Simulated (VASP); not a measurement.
Set up this calculation in VASP 6.6.1, as the native input.

| Item | Value |
| --- | --- |
| Task | single point |
| Functional | PBEsol |
| Potentials or basis | VASP PAW PBE potentials, release 64 (Zn) |
| Cutoff | 520 eV |
| k mesh | 18 × 18 × 8 |
| Occupations | gaussian, width 0.1 eV |
| Spin | no spin polarisation |
| Dipole correction | no |
| Further INCAR settings | ALGO = Fast; EDIFF = 1e-06; NBANDS = 19 |

The structure of Zn lies in POSCAR:

```
Zn
1.0
    2.5926807881      0.0000000000      0.0000000000
   -1.2963403940      2.2453274264      0.0000000000
    0.0000000000      0.0000000000      4.8950671796
Zn
2
Direct
    0.3333333333      0.6666666667      0.2500000000
    0.6666666667      0.3333333333      0.7500000000
```

One way to write it, as run:

INCAR

```
ALGO = Fast
EDIFF = 1E-6
ENCUT = 520
GGA = PS
ISIF = 2
ISMEAR = 0
LASPH = True
LCHARG = False
LREAL = False
LWAVE = False
NBANDS = 19
NELM = 80
PREC = Accurate
SIGMA = 0.1
```

KPOINTS

```
k-points
0
Gamma
  18 18 8
```

Potentials or basis: VASP PAW PBE potentials, release 64 (Zn).

Command:

```sh
$ cat potpaw_PBE.64/Zn/POTCAR > POTCAR
$ mpirun -np 1 vasp_std > vasp.out
```

It gave:

```json
{
  "Pressure": "0.9 GPa",
  "Band gap on the k mesh": "zero (bands 12 and 13 overlap by 4.91 eV)"
}
```

Caveat: the PAW data sets were made with another functional, which shifts forces and pressure a little.

It took 30 s on 1 thread of Intel(R) Xeon(R) 6975P-C (Granite Rapids) (shared host), peak memory 0.19 GiB.
